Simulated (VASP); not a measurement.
# Ti16N15O (a cell with a defect) in VASP: single point with PBE

Aim: the single point of Ti16N15O (a cell with a defect) with PBE.

All numbers are computed with VASP 6.6.1; they aren't measurements. Logs are shortened: lines on timing, memory, paths and dates and some standing lists are left out, and cuts for length are marked.

### Step 1. The cell of the first run

The cell holds a defect, 32 atoms: a = 7.364 Å, b = 7.364 Å, c = 7.364 Å, α = 109.47°, β = 109.47°, γ = 109.47°.

### Step 2. Single point, PBE

Input file INCAR:

```
PREC     = Accurate       # precision mode
ENCUT    = 520            # plane-wave cutoff, eV
EDIFF    = 1E-7           # SCF threshold, eV
ISMEAR   = 0              # smearing method
SIGMA    = 0.1            # smearing width, eV
LREAL    = Auto         
LASPH    = True           # aspherical terms in the spheres
NELM     = 100            # most SCF steps
ALGO     = Normal         # electronic algorithm
ISIF     = 2              # what is computed and relaxed
LWAVE    = False          # write WAVECAR
LCHARG   = False          # write CHGCAR
GGA      = PE             # functional
NBANDS   = 158            # bands
```

Input file KPOINTS:

```
regular mesh
0
Gamma
  6 6 6
```

Input file POSCAR:

```
Ti16N15O
1.0
   -4.2518670458      4.2518670458      4.2518670458
    4.2518670458     -4.2518670458      4.2518670458
    4.2518670458      4.2518670458     -4.2518670458
Ti N O
16 15 1
Direct
    0.0000000000      0.2500000000      0.7500000000
    0.0000000000      0.5000000000      0.5000000000
    0.0000000000      0.7500000000      0.2500000000
    0.2500000000      0.0000000000      0.7500000000
    0.0000000000      0.0000000000      0.0000000000
    0.2500000000      0.2500000000      0.5000000000
    0.2382947760      0.4882947760      0.2500000000
    0.5000000000      0.7500000000      0.7500000000
    0.2382947760      0.7500000000     -0.0117052240
    0.5000000000      0.0117052240      0.5117052240
    0.5000000000      0.2500000000      0.2500000000
    0.7500000000      0.5000000000      0.7500000000
    0.5000000000      0.4882947760     -0.0117052240
    0.7617052240      0.7500000000      0.5117052240
    0.7617052240      0.0117052240      0.2500000000
    0.7500000000      0.2500000000      0.0000000000
    0.5000000000     -0.0011354289      0.0011354289
    0.5000000000      0.2500000000      0.7500000000
    0.7488645711      0.5011354289      0.2500000000
    0.5000000000      0.5011354289      0.4988645711
    0.7488645711      0.7500000000      0.0011354289
    0.7488645711     -0.0011354289      0.7477291423
    0.0000000000      0.2500000000      0.2500000000
    0.7488645711      0.2477291423      0.4988645711
    0.0022708577      0.5011354289      0.0011354289
    0.0000000000      0.7500000000      0.7500000000
    0.2511354289     -0.0011354289      0.2500000000
   -0.0022708577     -0.0011354289      0.4988645711
    0.2511354289      0.2522708577      0.0011354289
    0.2511354289      0.5011354289      0.7522708577
    0.2511354289      0.7500000000      0.4988645711
    0.5000000000      0.7500000000      0.2500000000
```

Potentials or basis: VASP PAW PBE potentials, release 64 (Ti_sv, N, O).

Started as:

```sh
cat potpaw_PBE.64/Ti_sv/POTCAR potpaw_PBE.64/N/POTCAR potpaw_PBE.64/O/POTCAR > POTCAR
mpirun -np 1 vasp_std > vasp.out
```

OUTCAR:

```text
PREC = Accurate
   ENCUT = 520
   EDIFF = 1E-7
   ISMEAR = 0
   LREAL = Auto
   LASPH = True
   NELM = 100
   ISIF = 2
   GGA = PE

 ion  position               nearest neighbor table
   1  0.000  0.250  0.750-  22 2.13  24 2.13  25 2.13  28 2.13  29 2.13  30 2.13
   2  0.000  0.500  0.500-  23 2.13  26 2.13  24 2.14  30 2.14  19 2.14  31 2.14
   3  0.000  0.750  0.250-  25 2.13  28 2.13  19 2.13  27 2.13  21 2.13  31 2.13
   4  0.250  0.000  0.750-  18 2.13  26 2.13  28 2.14  29 2.14  17 2.14  31 2.14
   5  0.000  0.000  0.000-  23 2.13  26 2.13  29 2.14  22 2.14  27 2.14  21 2.14
   6  0.250  0.250  0.500-  18 2.13  23 2.13  28 2.14  30 2.14  20 2.14  27 2.14
[... 24 lines left out ...]
  31  0.251  0.750  0.499-   7 2.12  10 2.12   8 2.13   3 2.13   4 2.14   2 2.14
  32  0.500  0.750  0.250-  14 2.23  10 2.23  15 2.23  13 2.23   9 2.23   7 2.23

  LATTYP: Found a body centered cubic cell.
 ALAT       =     8.5037340916

  Lattice vectors:

 A1 = (  -4.2518670458,   4.2518670458,   4.2518670458)
 A2 = (   4.2518670458,  -4.2518670458,   4.2518670458)
 A3 = (   4.2518670458,   4.2518670458,  -4.2518670458)

Analysis of symmetry for initial positions (statically):
=====================================================================
 Subroutine PRICEL returns:
 Original cell was already a primitive cell.

 Routine SETGRP: Setting up the symmetry group for a
 body centered cubic supercell.

 Subroutine GETGRP returns: Found 48 space group operations
 (whereof  8 operations were pure point group operations)
 out of a pool of 48 trial point group operations.

The static configuration has the point symmetry D_2d.
 The point group associated with its full space group is O_h .

Analysis of symmetry for dynamics (positions and initial velocities):
=====================================================================
 Subroutine PRICEL returns:
 Original cell was already a primitive cell.

 Routine SETGRP: Setting up the symmetry group for a
 body centered cubic supercell.

 Subroutine GETGRP returns: Found 48 space group operations
 (whereof  8 operations were pure point group operations)
 out of a pool of 48 trial point group operations.

The dynamic configuration has the point symmetry D_2d.
 The point group associated with its full space group is O_h .

 Subroutine INISYM returns: Found 48 space group operations
 (whereof  8 operations are pure point group operations),
 and found     1 'primitive' translations

----------------------------------------------------------------------------------------

                                     Primitive cell

  volume of cell :     307.4674

  direct lattice vectors                    reciprocal lattice vectors
    -4.251867046  4.251867046  4.251867046     0.000000000  0.117595399  0.117595399
     4.251867046 -4.251867046  4.251867046     0.117595399  0.000000000  0.117595399
     4.251867046  4.251867046 -4.251867046     0.117595399  0.117595399  0.000000000

  length of vectors
     7.364449750  7.364449750  7.364449750     0.166305008  0.166305008  0.166305008

  position of ions in fractional coordinates (direct lattice)
     0.000000000  0.250000000  0.750000000
     0.000000000  0.500000000  0.500000000
     0.000000000  0.750000000  0.250000000
     0.250000000  0.000000000  0.750000000
     0.000000000  0.000000000  0.000000000
     0.250000000  0.250000000  0.500000000
[... 24 lines left out ...]
     0.251135429  0.750000000  0.498864571
     0.500000000  0.750000000  0.250000000

  ion indices of the primitive-cell ions
   primitive index   ion index
                 1           1
                 2           2
                 3           3
                 4           4
                 5           5
                 6           6
[... 24 lines left out ...]
                31          31
                32          32

----------------------------------------------------------------------------------------

 KPOINTS: regular mesh

Automatic generation of k-mesh.
 Grid dimensions read from file:
 generate k-points for:    6    6    6

 Generating k-lattice:

  Cartesian coordinates                     Fractional coordinates (reciprocal lattice)
     0.000000000  0.019599233  0.019599233     0.166666667  0.000000000  0.000000000
     0.019599233  0.000000000  0.019599233     0.000000000  0.166666667  0.000000000
     0.019599233  0.019599233  0.000000000     0.000000000  0.000000000  0.166666667

  Length of vectors
     0.027717501  0.027717501  0.027717501

  Shift w.r.t. Gamma in fractional coordinates (k-lattice)
     0.000000000  0.000000000  0.000000000

 Subroutine IBZKPT returns following result:
 ===========================================

 Found     16 irreducible k-points:

 Following reciprocal coordinates:
            Coordinates               Weight
  0.000000  0.000000  0.000000      1.000000
  0.166667  0.000000  0.000000     12.000000
  0.333333  0.000000  0.000000     12.000000
  0.500000  0.000000  0.000000      6.000000
  0.166667  0.166667  0.000000     24.000000
  0.333333  0.166667  0.000000     48.000000
[... 8 lines left out ...]
  0.500000  0.500000  0.333333     12.000000
  0.500000  0.500000  0.500000      1.000000
   k-points           NKPTS =     16   k-points in BZ     NKDIM =     16   number of bands    NBANDS=    158
   number of dos      NEDOS =    301   number of ions     NIONS =     32
   total plane-waves  NPLWV = 175616
   dimension x,y,z NGX =    56 NGY =   56 NGZ =   56
   dimension x,y,z NGXF=   112 NGYF=  112 NGZF=  112
   ions per type =              16  15   1
   NGX,Y,Z   is equivalent  to a cutoff of  12.64, 12.64, 12.64 a.u.
   NGXF,Y,Z  is equivalent  to a cutoff of  25.28, 25.28, 25.28 a.u.
 SYSTEM =  unknown system
   PREC   = accura    normal or accurate (medium, high low for compatibility)
   ISTART =      0    job   : 0-new  1-cont  2-samecut
   ICHARG =      2    charge: 1-file 2-atom 10-const
   ISPIN  =      1    spin polarized calculation?
   LNONCOLLINEAR =      F non collinear calculations
   LSORBIT =      F    spin-orbit coupling
   LASPH  =      T    aspherical Exc in radial PAW
   ENCUT  =  520.0 eV  38.22 Ry    6.18 a.u.  13.69 13.69 13.69*2*pi/ulx,y,z
   NELM   =    100;   NELMIN=  2; NELMDL= -5     # of ELM steps
   EDIFF  = 0.1E-06   stopping-criterion for ELM
   LREAL  =      T    real-space projection
   EDIFFG = 0.1E-05   stopping-criterion for IOM
   NSW    =      0    number of steps for IOM
   IBRION =     -1    ionic relax: 0-MD 1-quasi-New 2-CG
   NFREE  =      0    steps in history (QN), initial steepest desc. (CG)
   ISIF   =      2    stress and relaxation
   ISYM   =      2    0-nonsym 1-usesym 2-fastsym
   POTIM  = 0.5000    time-step for ionic-motion
   TEBEG  =    0.0;   TEEND  =   0.0 temperature during run
   PSTRESS=    0.0 pullay stress
   NELECT =     273.0000    total number of electrons
   NUPDOWN=      -1.0000    fix difference up-down
   EMIN   =  10.00;   EMAX   =-10.00  energy-range for DOS
   EFERMI =   0.00;   METHOD = LEGACY
   ISMEAR =     0;   SIGMA  =   0.10  broadening in eV -4-tet -1-fermi 0-gaus
   EFERMI_NEDOS =   21; number of points for ismear=-14 and -15
   IALGO  =     38    algorithm
   IMIX   =      4    mixing-type and parameters
     AMIX     =   0.40;   BMIX     =  1.00
     AMIX_MAG =   1.60;   BMIX_MAG =  1.00
  volume/ion in A,a.u.               =       9.61        64.84
  Fermi-wavevector in a.u.,A,eV,Ry     =   1.573485  2.973456 33.686068  2.475856
  Thomas-Fermi vector in A             =   2.674763
   LORBIT       =      0    0 simple, 1 ext, 2 COOP (PROOUT), +10 PAW based schemes
   GGA     = PE    functional components
   LHFCALC =     F    Hartree Fock is set to
   AEXX    =    0.0000 exact exchange contribution
   IVDW    =     0    specifies the selected vdW correction
   LEPSILON=     F    determine dielectric tensor
   LRPA    =     F    only Hartree local field effects (RPA)
 non-spin polarized calculation
 Gauss-broadening in eV      SIGMA  =   0.10
  energy-cutoff  :      520.00
  volume of cell :      307.47
 maximum number of plane-waves:      8300
   NGX = 27   NGY = 27   NGZ = 27

 number of electron     273.0000087 magnetization

 Free energy of the ion-electron system (eV)
  ---------------------------------------------------
  ext. energy  EPLUGINS =         0.00000000
  ---------------------------------------------------
  free energy    TOTEN  =      -312.59421552 eV

  energy without entropy =     -312.52739800  energy(sigma->0) =     -312.56080676

 E-fermi :  11.3671     XC(G=0): -12.9670

 val. band max:       11.3606122811   @ k =   0.1667   0.1667   0.0000
 cond. band min:      11.3775901875   @ k =  -0.1667   0.1667   0.1667
 fundamental gap:      0.0169779065
 Fermi energy:        11.3670974425

 k-point     1 :       0.0000    0.0000    0.0000
  band No.  band energies     occupation
      1     -46.5082      2.00000
      2     -46.4429      2.00000
      3     -46.4429      2.00000
      4     -46.4429      2.00000
      5     -46.4378      2.00000
      6     -46.4378      2.00000
[... 140 lines left out ...]
    147      12.4009      0.00000
    148      12.4009      0.00000

 k-point     2 :       0.1667    0.0000    0.0000
  band No.  band energies     occupation
      1     -46.5045      2.00000
      2     -46.4493      2.00000
      3     -46.4467      2.00000
      4     -46.4442      2.00000
      5     -46.4382      2.00000
      6     -46.4366      2.00000
[... 2254 lines left out ...]
    147      12.4741      0.00000
    148      12.4915      0.00000
 [bands above 148 left out]

------------------------ aborting loop because EDIFF is reached ----------------------------------------

  FORCE on cell =-STRESS in cart. coord.  units (eV):
  Direction    XX          YY          ZZ          XY          YZ          ZX
  --------------------------------------------------------------------------------------
  -------------------------------------------------------------------------------------
  Total        0.7432543      0.7432543      0.7432543     -0.0000000      0.0000000      0.0000000
  in kB        3.8730135      3.8730135      3.8730135     -0.0000000      0.0000000      0.0000000
  external PRESSURE =       3.8730135 kB  Pullay stress =       0.0000000 kB

 VOLUME and BASIS-vectors are now :
 -----------------------------------------------------------------------------
  energy-cutoff  :      520.00
  volume of cell :      307.47
      direct lattice vectors                 reciprocal lattice vectors
    -4.251867046  4.251867046  4.251867046     0.000000000  0.117595399  0.117595399
     4.251867046 -4.251867046  4.251867046     0.117595399  0.000000000  0.117595399
     4.251867046  4.251867046 -4.251867046     0.117595399  0.117595399  0.000000000

 POSITION                                       TOTAL-FORCE (eV/Angst)
 -----------------------------------------------------------------------------------
      4.25187      2.12593     -2.12593        -0.000000      0.000000     -0.000000
      4.25187      0.00000      0.00000        -0.000000      0.000000      0.000000
      4.25187     -2.12593      2.12593        -0.000000      0.000000      0.000000
      2.12593      4.25187     -2.12593        -0.000000      0.000000      0.000000
      0.00000      0.00000      0.00000        -0.000000      0.000000     -0.000000
      2.12593      2.12593      0.00000        -0.000000      0.000000     -0.000000
[... 24 lines left out ...]
      4.24221      0.00000      2.13559         0.001767      0.000000     -0.001767
      2.12593      0.00000      4.25187        -0.000000      0.000000      0.000000
 -----------------------------------------------------------------------------------
    total drift:                               -0.000000      0.000000     -0.000000

  FREE ENERGIE OF THE ION-ELECTRON SYSTEM (eV)
  ---------------------------------------------------
  free  energy   TOTEN  =      -312.5942155227 eV

  energy  without entropy=     -312.5273980031  energy(sigma->0) =     -312.56080676
```

Run time: 42 min. Hardware: 1 thread of Intel Xeon Platinum 8259CL at 2.50GHz (Skylake/Cascade Lake), shared host; peak memory 0.73 GiB.

What came out:

| Property | Result |
| --- | --- |
| Free energy | -312.5942 eV |
| Pressure | 0.4 GPa |

Forces on the atoms (eV/Å):
```
Ti   0.000  0.000  0.000
Ti   0.000  0.000  0.000
Ti   0.000  0.000  0.000
Ti   0.000  0.000  0.000
Ti   0.000  0.000  0.000
Ti   0.000  0.000  0.000
Ti   0.000  0.000  0.003
Ti   0.000  0.000  0.000
Ti   0.000  0.003  0.000
Ti  -0.003  0.000  0.000
Ti   0.000  0.000  0.000
Ti   0.000  0.000  0.000
Ti   0.003  0.000  0.000
Ti   0.000 -0.003  0.000
Ti   0.000  0.000 -0.003
Ti   0.000  0.000  0.000
N    0.000 -0.002  0.002
N    0.000  0.000  0.000
N   -0.002  0.002  0.000
N    0.000  0.002 -0.002
N   -0.002  0.000  0.002
N    0.002  0.002  0.000
N    0.000  0.000  0.000
N    0.002  0.000  0.002
N    0.000 -0.002 -0.002
N    0.000  0.000  0.000
N    0.002 -0.002  0.000
N    0.000  0.002  0.002
N   -0.002  0.000 -0.002
N   -0.002 -0.002  0.000
N    0.002  0.000 -0.002
O    0.000  0.000  0.000
```

Caveat: an odd number of electrons without spin polarisation forces a metal; a magnetic or distorted state may lie lower.
